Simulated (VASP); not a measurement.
Wanted: the native input for a VASP 6.6.1 run.

- Task: single point
- Functional: PBEsol
- Potentials or basis: VASP PAW PBE potentials, release 64 (Si, O)
- Cutoff: 520 eV
- k mesh: 6 × 6 × 6
- Occupations: gaussian, width 0.02 eV
- Spin: no spin polarisation
- Dipole correction: no
- Further INCAR settings: ALGO = Normal; EDIFF = 1e-07; NBANDS = 25

The structure of SiO2 lies in POSCAR:

```
SiO2
1.0
   -2.3885848797      2.4146137571      3.7697606263
    2.3704856368     -2.3478870885      3.7159729780
    2.4211115729      2.3804137817     -3.7274496093
Si O
2 4
Direct
   -0.0307515946     -0.0022305666     -0.0007496808
    0.7266070421      0.2897720004      0.5390523173
    0.9500067252      0.6383290985      0.8484468233
    0.3664321211      0.2330867362      0.3625046623
    0.7375185214      0.1218099156      0.1393711296
    0.8822663358      0.0196771364      0.6449320950
```

The input as run:

INCAR

```
SYSTEM = SiO2
PREC = Accurate
ENCUT = 520
EDIFF = 1E-7
ISMEAR = 0
SIGMA = 0.02
LREAL = .False.
LASPH = .True.
NELM = 60
ALGO = Normal
ISIF = 2
LWAVE = .False.
LCHARG = .False.
GGA = PS
NBANDS = 25
```

KPOINTS

```
Automatic mesh
0
Gamma
  6 6 6
  0 0 0
```

Potentials or basis: VASP PAW PBE potentials, release 64 (Si, O).

Run with:

```console
$ cat potpaw_PBE.64/Si/POTCAR potpaw_PBE.64/O/POTCAR > POTCAR
$ mpirun -np 1 vasp_std > vasp.out
```

Results of the run:

```yaml
Pressure: 9.6 GPa
Largest_force: 8.318 eV/Å
Band_gap_on_the_k_mesh: 5.60 eV, direct
```

Caveat: the PAW data sets were made with another functional, which shifts forces and pressure a little.

It took 4.2 min on 1 thread of Intel(R) Xeon(R) Platinum 8488C (Sapphire Rapids), with other jobs on the host, peak memory 0.34 GiB.
